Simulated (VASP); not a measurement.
# MgF2 in VASP: relaxation of the atoms with PBE

Aim: the relaxation of the atoms of MgF2 with PBE.

Everything below comes from runs of VASP 6.6.1. Logs are shortened: lines on timing, memory, paths and dates and some standing lists are left out, and cuts for length are marked.

## (1) The cell of the first run

The cell holds a slab with vacuum, 18 atoms: a = 4.697 Å, b = 4.697 Å, c = 21.744 Å, α = 90.00°, β = 90.00°, γ = 90.00°.

## (2) Relaxation of the atoms, PBE

INCAR reads:

```
PREC = Accurate
ENCUT = 520
EDIFF = 1E-7
ISMEAR = 0
SIGMA = 0.03
LREAL = F
LASPH = T
NELM = 120
ALGO = Normal
ISIF = 2
LWAVE = F
LCHARG = F
LDIPOL = T
IDIPOL = 3
DIPOL = 0.5 0.5 0.500
GGA = PE
IBRION = 2
NSW = 80
EDIFFG = -0.08
GGA_COMPAT = F
NELMIN = 4
NELMDL = -8
KPAR = 4
```

KPOINTS reads:

```
regular mesh
0
Gamma
  4 4 1
```

POSCAR reads:

```
MgF2
1.0
    4.6968232522      0.0000000000      0.0000000000
    0.0000000000      4.6968232522      0.0000000000
    0.0000000000      0.0000000000     21.7436848878
Mg F
6 12
Direct
    0.0000000000      0.0000000000      0.3219325536
    0.5000000000      0.5000000000      0.3931595321
    0.0000000000      0.0000000000      0.4643865107
    0.5000000000      0.5000000000      0.5356134893
    0.0000000000      0.0000000000      0.6068404679
    0.5000000000      0.5000000000      0.6780674464
    0.6970000000      0.6970000000      0.3219325536
    0.3030000000      0.3030000000      0.3219325536
    0.8030000000      0.1970000000      0.3931595321
    0.1970000000      0.8030000000      0.3931595321
    0.6970000000      0.6970000000      0.4643865107
    0.3030000000      0.3030000000      0.4643865107
    0.8030000000      0.1970000000      0.5356134893
    0.1970000000      0.8030000000      0.5356134893
    0.6970000000      0.6970000000      0.6068404679
    0.3030000000      0.3030000000      0.6068404679
    0.8030000000      0.1970000000      0.6780674464
    0.1970000000      0.8030000000      0.6780674464
```

Potentials or basis: VASP PAW PBE potentials, release 64 (Mg, F).

On the command line:

```bash
cat potpaw_PBE.64/Mg/POTCAR potpaw_PBE.64/F/POTCAR > POTCAR
mpirun -np 4 vasp_std > vasp.out
```

OUTCAR:

```text
PREC = Accurate
   ENCUT = 520
   EDIFF = 1E-7
   ISMEAR = 0
   LREAL = F
   LASPH = T
   NELM = 120
   ISIF = 2
   GGA = PE
   IBRION = 2
   NSW = 80
   EDIFFG = -0.08
   NELMIN = 4
   NELMDL = -8

 ion  position               nearest neighbor table
   1  0.000  0.000  0.322-   7 2.01   8 2.01   9 2.03  10 2.03   3 3.10
   2  0.500  0.500  0.393-   9 2.01  10 2.01   7 2.03   8 2.03  11 2.03  12 2.03   4 3.10
   3  0.000  0.000  0.464-  11 2.01  12 2.01  13 2.03  14 2.03   9 2.03  10 2.03   1 3.10   5 3.10

   4  0.500  0.500  0.536-  13 2.01  14 2.01  11 2.03  12 2.03  15 2.03  16 2.03   6 3.10   2 3.10

   5  0.000  0.000  0.607-  15 2.01  16 2.01  17 2.03  18 2.03  13 2.03  14 2.03   3 3.10
   6  0.500  0.500  0.678-  17 2.01  18 2.01  15 2.03  16 2.03   4 3.10
   7  0.697  0.697  0.322-   1 2.01   2 2.03
   8  0.303  0.303  0.322-   1 2.01   2 2.03
   9  0.803  0.197  0.393-   2 2.01   1 2.03   3 2.03
  10  0.197  0.803  0.393-   2 2.01   1 2.03   3 2.03
  11  0.697  0.697  0.464-   3 2.01   4 2.03   2 2.03
  12  0.303  0.303  0.464-   3 2.01   4 2.03   2 2.03
  13  0.803  0.197  0.536-   4 2.01   3 2.03   5 2.03
  14  0.197  0.803  0.536-   4 2.01   3 2.03   5 2.03
  15  0.697  0.697  0.607-   5 2.01   6 2.03   4 2.03
  16  0.303  0.303  0.607-   5 2.01   6 2.03   4 2.03
  17  0.803  0.197  0.678-   6 2.01   5 2.03
  18  0.197  0.803  0.678-   6 2.01   5 2.03

  LATTYP: Found a simple tetragonal cell.
 ALAT       =     4.6968232522
 C/A-ratio  =     4.6294449930

  Lattice vectors:

 A1 = (   4.6968232522,   0.0000000000,   0.0000000000)
 A2 = (   0.0000000000,   4.6968232522,   0.0000000000)
 A3 = (   0.0000000000,   0.0000000000,  21.7436848878)

Analysis of symmetry for initial positions (statically):
=====================================================================
 Subroutine PRICEL returns:
 Original cell was already a primitive cell.

 Routine SETGRP: Setting up the symmetry group for a
 simple tetragonal supercell.

 Subroutine GETGRP returns: Found  8 space group operations
 (whereof  4 operations were pure point group operations)
 out of a pool of 16 trial point group operations.

The static configuration has the point symmetry C_2v.
 The point group associated with its full space group is D_2d.

Analysis of symmetry for dynamics (positions and initial velocities):
=====================================================================
 Subroutine PRICEL returns:
 Original cell was already a primitive cell.

 Routine SETGRP: Setting up the symmetry group for a
 simple tetragonal supercell.

 Subroutine GETGRP returns: Found  8 space group operations
 (whereof  4 operations were pure point group operations)
 out of a pool of 16 trial point group operations.

The dynamic configuration has the point symmetry C_2v.
 The point group associated with its full space group is D_2d.

 Subroutine INISYM returns: Found  8 space group operations
 (whereof  4 operations are pure point group operations),
 and found     1 'primitive' translations

----------------------------------------------------------------------------------------

                                     Primitive cell

  volume of cell :     479.6689

  direct lattice vectors                    reciprocal lattice vectors
     4.696823252  0.000000000  0.000000000     0.212909864  0.000000000  0.000000000
     0.000000000  4.696823252  0.000000000     0.000000000  0.212909864  0.000000000
     0.000000000  0.000000000 21.743684888     0.000000000  0.000000000  0.045990365

  length of vectors
     4.696823252  4.696823252 21.743684888     0.212909864  0.212909864  0.045990365

  position of ions in fractional coordinates (direct lattice)
     0.000000000  0.000000000  0.321932554
     0.500000000  0.500000000  0.393159532
     0.000000000  0.000000000  0.464386511
     0.500000000  0.500000000  0.535613489
     0.000000000  0.000000000  0.606840468
     0.500000000  0.500000000  0.678067446
[... 10 lines left out ...]
     0.803000000  0.197000000  0.678067446
     0.197000000  0.803000000  0.678067446

  ion indices of the primitive-cell ions
   primitive index   ion index
                 1           1
                 2           2
                 3           3
                 4           4
                 5           5
                 6           6
[... 10 lines left out ...]
                17          17
                18          18

----------------------------------------------------------------------------------------

 KPOINTS: regular mesh

Automatic generation of k-mesh.
 Grid dimensions read from file:
 generate k-points for:    4    4    1

 Generating k-lattice:

  Cartesian coordinates                     Fractional coordinates (reciprocal lattice)
     0.053227466  0.000000000  0.000000000     0.250000000  0.000000000  0.000000000
     0.000000000  0.053227466  0.000000000     0.000000000  0.250000000  0.000000000
     0.000000000  0.000000000  0.045990365     0.000000000  0.000000000  1.000000000

  Length of vectors
     0.053227466  0.053227466  0.045990365

  Shift w.r.t. Gamma in fractional coordinates (k-lattice)
     0.000000000  0.000000000  0.000000000

 Subroutine IBZKPT returns following result:
 ===========================================

 Found      6 irreducible k-points:

 Following reciprocal coordinates:
            Coordinates               Weight
  0.000000  0.000000  0.000000      1.000000
  0.250000  0.000000  0.000000      4.000000
  0.500000  0.000000  0.000000      2.000000
  0.250000  0.250000  0.000000      4.000000
  0.500000  0.250000  0.000000      4.000000
  0.500000  0.500000  0.000000      1.000000
   k-points           NKPTS =      6   k-points in BZ     NKDIM =      6   number of bands    NBANDS=     58
   number of dos      NEDOS =    301   number of ions     NIONS =     18
   total plane-waves  NPLWV = 209952
   dimension x,y,z NGX =    36 NGY =   36 NGZ =  162
   dimension x,y,z NGXF=    72 NGYF=   72 NGZF=  324
   ions per type =               6  12
   NGX,Y,Z   is equivalent  to a cutoff of  12.74, 12.74, 12.39 a.u.
   NGXF,Y,Z  is equivalent  to a cutoff of  25.48, 25.48, 24.77 a.u.
 SYSTEM =  unknown system
   PREC   = accura    normal or accurate (medium, high low for compatibility)
   ISTART =      0    job   : 0-new  1-cont  2-samecut
   ICHARG =      2    charge: 1-file 2-atom 10-const
   ISPIN  =      1    spin polarized calculation?
   LNONCOLLINEAR =      F non collinear calculations
   LSORBIT =      F    spin-orbit coupling
   LASPH  =      T    aspherical Exc in radial PAW
   ENCUT  =  520.0 eV  38.22 Ry    6.18 a.u.   8.73  8.73 40.43*2*pi/ulx,y,z
   NELM   =    120;   NELMIN=  4; NELMDL= -8     # of ELM steps
   EDIFF  = 0.1E-06   stopping-criterion for ELM
   LREAL  =      F    real-space projection
   EDIFFG = -.8E-01   stopping-criterion for IOM
   NSW    =     80    number of steps for IOM
   IBRION =      2    ionic relax: 0-MD 1-quasi-New 2-CG
   NFREE  =      1    steps in history (QN), initial steepest desc. (CG)
   ISIF   =      2    stress and relaxation
   ISYM   =      2    0-nonsym 1-usesym 2-fastsym
   POTIM  = 0.5000    time-step for ionic-motion
   TEBEG  =    0.0;   TEEND  =   0.0 temperature during run
   PSTRESS=    0.0 pullay stress
   NELECT =      96.0000    total number of electrons
   NUPDOWN=      -1.0000    fix difference up-down
   EMIN   =  10.00;   EMAX   =-10.00  energy-range for DOS
   EFERMI =   0.00;   METHOD = LEGACY
   ISMEAR =     0;   SIGMA  =   0.03  broadening in eV -4-tet -1-fermi 0-gaus
   EFERMI_NEDOS =   21; number of points for ismear=-14 and -15
   IALGO  =     38    algorithm
   IMIX   =      4    mixing-type and parameters
     AMIX     =   0.40;   BMIX     =  1.00
     AMIX_MAG =   1.60;   BMIX_MAG =  1.00
  volume/ion in A,a.u.               =      26.65       179.83
  Fermi-wavevector in a.u.,A,eV,Ry     =   0.957601  1.809604 12.476545  0.917000
  Thomas-Fermi vector in A             =   2.086634
   LORBIT       =      0    0 simple, 1 ext, 2 COOP (PROOUT), +10 PAW based schemes
   GGA     = PE    functional components
   LHFCALC =     F    Hartree Fock is set to
   AEXX    =    0.0000 exact exchange contribution
   IVDW    =     0    specifies the selected vdW correction
   LEPSILON=     F    determine dielectric tensor
   LRPA    =     F    only Hartree local field effects (RPA)
 conjugate gradient relaxation of ions
 non-spin polarized calculation
 Gauss-broadening in eV      SIGMA  =   0.03
  energy-cutoff  :      520.00
  volume of cell :      479.67
 maximum number of plane-waves:     12953
 NGX is ok and might be reduce to    36
   NGX = 17   NGY = 17   NGZ = 81

--------------------------------------- Ionic step        1  -------------------------------------------

 number of electron      96.0000038 magnetization

 Free energy of the ion-electron system (eV)
  ---------------------------------------------------
  ext. energy  EPLUGINS =         0.00000000
  ---------------------------------------------------
  free energy    TOTEN  =       -91.11520359 eV

  energy without entropy =      -91.11520359  energy(sigma->0) =      -91.11520359

------------------------ aborting loop because EDIFF is reached ----------------------------------------

  FORCE on cell =-STRESS in cart. coord.  units (eV):
  Direction    XX          YY          ZZ          XY          YZ          ZX
  --------------------------------------------------------------------------------------
  -------------------------------------------------------------------------------------
  Total       -5.7641336     -5.7641336     -4.3333602      0.0000000      0.0000000      0.0000000
  in kB      -19.2532053    -19.2532053    -14.4741741      0.0000000      0.0000000      0.0000000
  external PRESSURE =     -17.6601949 kB  Pullay stress =       0.0000000 kB
[... 345 lines left out ...]
  FREE ENERGIE OF THE ION-ELECTRON SYSTEM (eV)
  ---------------------------------------------------
  free  energy   TOTEN  =       -92.0530313138 eV

  energy  without entropy=      -92.0530313138  energy(sigma->0) =      -92.05303131

 dipolmoment           0.000000      0.000000     -0.000000 electrons x Angstroem

--------------------------------------- Ionic step        8  -------------------------------------------

 number of electron      96.0000064 magnetization

 dipolmoment           0.000000      0.000000      0.000000 electrons x Angstroem

 Free energy of the ion-electron system (eV)
  ---------------------------------------------------
  ext. energy  EPLUGINS =         0.00000000
  ---------------------------------------------------
  free energy    TOTEN  =       -92.06785803 eV

  energy without entropy =      -92.06785803  energy(sigma->0) =      -92.06785803

 E-fermi :  -5.0325     XC(G=0):  -4.6038

 val. band max:       -5.1752626426   @ k =   0.0000   0.0000   0.0000
 cond. band min:       0.8416339020   @ k =   0.0000   0.0000   0.0000
 fundamental gap:      6.0168965446
 Fermi energy:        -5.0324993444

 k-point     1 :       0.0000    0.0000    0.0000
  band No.  band energies     occupation
      1     -25.7667      2.00000
      2     -25.6782      2.00000
      3     -25.3356      2.00000
      4     -25.3356      2.00000
      5     -25.1151      2.00000
      6     -24.8523      2.00000
[... 355 lines left out ...]
     57       5.9835      0.00000
     58       5.9835      0.00000

------------------------ aborting loop because EDIFF is reached ----------------------------------------

 vacuum level on the upper side and lower side of the slab       (xc-potential included)        -0.011        -0.011

  FORCE on cell =-STRESS in cart. coord.  units (eV):
  Direction    XX          YY          ZZ          XY          YZ          ZX
  --------------------------------------------------------------------------------------
  -------------------------------------------------------------------------------------
  Total       -2.1328945     -2.1328945     -1.5340036      0.0000000      0.0000000      0.0000000
  in kB       -7.1242372     -7.1242372     -5.1238377      0.0000000      0.0000000      0.0000000
  external PRESSURE =      -6.4574374 kB  Pullay stress =       0.0000000 kB
[... 33 lines left out ...]
  FREE ENERGIE OF THE ION-ELECTRON SYSTEM (eV)
  ---------------------------------------------------
  free  energy   TOTEN  =       -92.0678580284 eV

  energy  without entropy=      -92.0678580284  energy(sigma->0) =      -92.06785803

 reached required accuracy - stopping structural energy minimisation

 vacuum level on the upper side and lower side of the slab         2.776         2.776
```

Run time: 15 min. Hardware: 4 MPI ranks of Intel Xeon Platinum 8259CL at 2.50GHz (Skylake/Cascade Lake), shared host; peak memory 0.59 GiB.

What came out:

- Free energy: -92.0679 eV
- Energy gained by relaxing: 52.9 meV/atom
- Ionic steps: 8
- Largest force after relaxing: 0.070 eV/Å
- Band gap on the k mesh: 6.02 eV

Forces in eV/Å, atoms in the order of the input:
```
Mg   0.000  0.000  0.004
Mg   0.000  0.000  0.063
Mg   0.000  0.000  0.014
Mg   0.000  0.000 -0.014
Mg   0.000  0.000 -0.063
Mg   0.000  0.000 -0.004
F    0.015  0.015  0.006
F   -0.015 -0.015  0.006
F    0.012 -0.012  0.068
F   -0.012  0.012  0.068
F   -0.011 -0.011 -0.007
F    0.011  0.011 -0.007
F    0.011 -0.011  0.007
F   -0.011  0.011  0.007
F   -0.012 -0.012 -0.068
F    0.012  0.012 -0.068
F   -0.015  0.015 -0.006
F    0.015 -0.015 -0.006
```

Step by step:
| step | energy change (eV) | largest force (eV/Å) | pressure (GPa) |
| --- | --- | --- | --- |
| 1 | 0.0000 | 1.9924 | -1.77 |
| 2 | -0.5766 | 0.7700 | -1.26 |
| 3 | -0.6840 | 0.8344 | -0.79 |
| 4 | -0.8402 | 0.4022 | -0.76 |
| 5 | -0.8565 | 0.4573 | -0.72 |
| 6 | -0.9104 | 0.2194 | -0.69 |
| 7 | -0.9378 | 0.2471 | -0.65 |
| 8 | -0.9527 | 0.0697 | -0.65 |

Final structure:
```xyz
18
Lattice="4.6968 0.0000 0.0000 0.0000 4.6968 0.0000 0.0000 0.0000 21.7437" Properties=species:S:1:pos:R:3 pbc="T T T"
Mg    4.6968    0.0000    7.2452
Mg    2.3484    2.3484    8.3681
Mg    4.6968    0.0000   10.2006
Mg    2.3484    2.3484   11.5431
Mg    4.6968    0.0000   13.3756
Mg    2.3484    2.3484   14.4985
F     3.3722    3.3722    6.9548
F     1.3246    1.3246    6.9548
F     3.7457    0.9511    8.6103
F     0.9511    3.7457    8.6103
F     3.2786    3.2786   10.0414
F     1.4183    1.4183   10.0414
F     3.7667    0.9302   11.7023
F     0.9302    3.7667   11.7023
F     3.2995    3.2995   13.1334
F     1.3973    1.3973   13.1334
F     3.6730    1.0238   14.7889
F     1.0238    3.6730   14.7889
```

Caveat: the relaxation stopped at a loose force limit of 0.08 eV/Å, so its end isn't a converged minimum.
